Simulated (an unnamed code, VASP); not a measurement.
# One calculation of Cu3O2, two programs

```
Cu O
1.0
    -2.03336    2.03336    3.66979
     2.03336   -2.03336    3.66979
     2.03336    2.03336   -3.66979
Cu O
3 2
Direct
  0.25000 0.75000 0.50000
  0.75000 0.25000 0.50000
  0.00000 0.00000 0.00000
  0.01739 0.48261 0.50000
  0.51739 0.98261 0.50000
```

Change from the starting cell: all O atoms moved -0.100 Å, as atom 4 along Cartesian [1 -1 0].

Alike in both runs: task single point; functional PBE; k mesh 16 × 16 × 16; occupations gaussian, width 0.15 eV; no spin polarisation.

|  | VASP | unnamed code |
| --- | --- | --- |
| version | VASP 6.6.1 | unnamed code |
| potentials or method | VASP PAW PBE potentials, release 64 (Cu, O) | scalar-relativistic, plane waves, PAW |
| plane-wave cutoff (eV) | 520 | 420 |
| valence electrons in the cell | 45 | 69 |

|  | VASP | unnamed code | unnamed code less VASP |
| --- | --- | --- | --- |
| gap on the k mesh at the Fermi level (eV) | none | none | - |
| pressure (GPa) | 1.1 | 0.4 | -0.78 |
| traceless stress, the component that is largest in VASP (GPa) | 0.18 | -0.64 | -0.821 |
| rms of the force components (eV/Å) | 0.261 | 0.249 | -0.0120 |

Atom by atom the forces differ by 0.013 eV/Å (rms over components). A gap of «none» marks a metal or a gap that the smearing closes. With one functional, cell and mesh, what is left measures potentials, basis and numerics. VASP's potentials hold 45 valence electrons a cell and the unnamed code's 69, so a difference there can come from the potentials and not from the codes.

Run times:

- unnamed code: 163 s of wall time on 1 thread of an Arm Neoverse V2, started by `dft run input.yaml --threads 1 --pin off --max-ram 2560MiB --backend cpu --events-out ev --progress --plain --runs-dir out`.

Each time is that of a single run on a shared host, so it is rough. A run may also have computed things that aren't shown. The unnamed code was a development build. These times show the scale of the cost.
